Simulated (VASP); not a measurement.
Ta2Si: single point with r2SCAN

The system is Ta2Si.

```
Ta Si
1.0
    -3.13522    3.04903    2.53351
     3.09348   -3.04354    2.47573
     3.13037    3.03869   -2.52679
Ta Si
4 2
Direct
  0.65506 0.80065 0.51601
  0.82878 0.35081 0.16099
  0.38031 0.16845 0.51098
  0.17597 0.69160 0.84120
  0.26973 0.26048 0.98905
  0.77220 0.78476 0.99776
```

```
Program                : VASP 6.6.1
Task                   : single point
Functional             : r2SCAN
Potentials or basis    : VASP PAW PBE potentials, release 64 (Ta_pv, Si)
Cutoff                 : 520 eV
k mesh                 : 4 × 4 × 4
Occupations            : gaussian, width 0.1 eV
Spin                   : no spin polarisation
Dipole correction      : no
Further INCAR settings : ALGO = Normal; EDIFF = 1e-07; NBANDS = 35
```

```
Pressure               : 8.3 GPa
Largest force          : 4.247 eV/Å
Band gap on the k mesh : zero (bands 26 and 27 overlap by 0.59 eV)
```

Forces on the atoms (eV/Å):
```
Ta  -1.138 -2.585  3.172
Ta  -0.311  2.427  0.504
Ta   0.460 -1.297 -0.513
Ta  -1.749  0.158 -0.938
Si   1.327 -0.969 -0.495
Si   1.412  2.266 -1.731
```

Stress tensor (GPa, compression positive):
```
 3.95 -0.53  3.13
-0.53 12.55 -3.35
 3.13 -3.35  8.40
```

Levels at points of the mesh, in eV from the Fermi level:
| k point | band 22 | band 23 | band 24 | band 25 | band 26 | band 27 | band 28 | band 29 | band 30 | band 31 |
| --- | --- | --- | --- | --- | --- | --- | --- | --- | --- | --- |
| (0.00, 0.00, 0.00) | -2.49 | -2.45 | -2.00 | 0.11 | 0.40 | 1.05 | 1.32 | 1.53 | 1.62 | 1.69 |
| (0.50, 0.00, 0.00) | -2.16 | -1.94 | -1.62 | -1.17 | -0.73 | 0.43 | 0.96 | 1.96 | 2.14 | 2.48 |
| (0.00, 0.50, 0.00) | -2.29 | -1.92 | -1.72 | -1.34 | -1.16 | 0.63 | 1.31 | 1.86 | 2.00 | 2.82 |
| (0.50, 0.50, 0.00) | -2.35 | -2.17 | -1.61 | -0.14 | 0.13 | 0.44 | 0.79 | 1.21 | 2.19 | 3.37 |
| (0.00, 0.00, 0.50) | -2.14 | -1.83 | -1.54 | -0.66 | -0.04 | 0.26 | 0.96 | 1.63 | 1.86 | 3.52 |
| (0.50, 0.00, 0.50) | -2.15 | -2.05 | -1.53 | -1.20 | -0.73 | 0.62 | 0.71 | 2.01 | 2.33 | 2.67 |
| (0.00, 0.50, 0.50) | -2.23 | -2.07 | -1.66 | -1.32 | -1.18 | 0.67 | 1.34 | 2.04 | 2.38 | 2.79 |
| (0.50, 0.50, 0.50) | -1.69 | -1.40 | -1.15 | -0.92 | -0.55 | -0.04 | 0.17 | 1.03 | 1.45 | 2.60 |

Wall time 14 min on 1 thread of AMD EPYC 9755 128-Core Processor (shared host), peak memory 0.27 GiB.

Caveat: the k points lie up to 0.41 Å⁻¹ apart, too coarse for converged energies and pressures of a metal; the PAW data sets were made with another functional, which shifts forces and pressure a little; spin-orbit coupling is left out, which moves the levels of the heavy elements.
